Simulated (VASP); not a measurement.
Set up this calculation in VASP 6.6.1, as the native input.

```yaml
Task: single point
Functional: RPBE
Potentials_or_basis: VASP PAW PBE potentials, release 64 (Br, Li_sv)
Cutoff: 750 eV
k_mesh: 8 × 8 × 8
Occupations: gaussian, width 0.02 eV
Spin: no spin polarisation
Dipole_correction: no
Further_INCAR_settings: ALGO = Normal; EDIFF = 1e-06; NBANDS = 12
```

The structure of LiBr lies in POSCAR:

```
LiBr
1.0
    0.0000000000      2.7506500000      2.7506500000
    2.7506500000      0.0000000000      2.7506500000
    2.7506500000      2.7506500000      0.0000000000
Br Li
1 1
Direct
    0.5000000000      0.5000000000      0.5000000000
    0.0000000000      0.0000000000      0.0000000000
```

One way to write it, as run:

INCAR

```
PREC     = Accurate       # precision mode
ENCUT    = 750            # plane-wave cutoff, eV
EDIFF    = 1E-6           # SCF threshold, eV
ISMEAR   = 0              # smearing method
SIGMA    = 0.02           # smearing width, eV
LREAL    = False          # projectors in reciprocal space
LASPH    = True           # aspherical terms in the spheres
NELM     = 120            # most SCF steps
ALGO     = Normal         # electronic algorithm
ISIF     = 2              # what is computed and relaxed
LWAVE    = False          # write WAVECAR
LCHARG   = True           # write CHGCAR
GGA      = RP             # functional
LELF     = True           # ELF
LVHAR    = True         
NBANDS   = 12             # bands
GGA_COMPAT= False
```

KPOINTS

```
Automatic mesh
0
Gamma
  8 8 8
```

Potentials or basis: VASP PAW PBE potentials, release 64 (Br, Li_sv).

Run with:

```sh
$ cat potpaw_PBE.64/Br/POTCAR potpaw_PBE.64/Li_sv/POTCAR > POTCAR
$ mpirun -np 1 vasp_std > vasp.out
```

It gave:

The pressure is 1.6 GPa and the band gap on the k mesh is 5.17 eV, direct.

Caveat: the PAW data sets were made with another functional, which shifts forces and pressure a little.

Wall time 12 s on 1 thread of Intel(R) Xeon(R) 6975P-C (Granite Rapids) (shared host), peak memory 0.2 GiB.
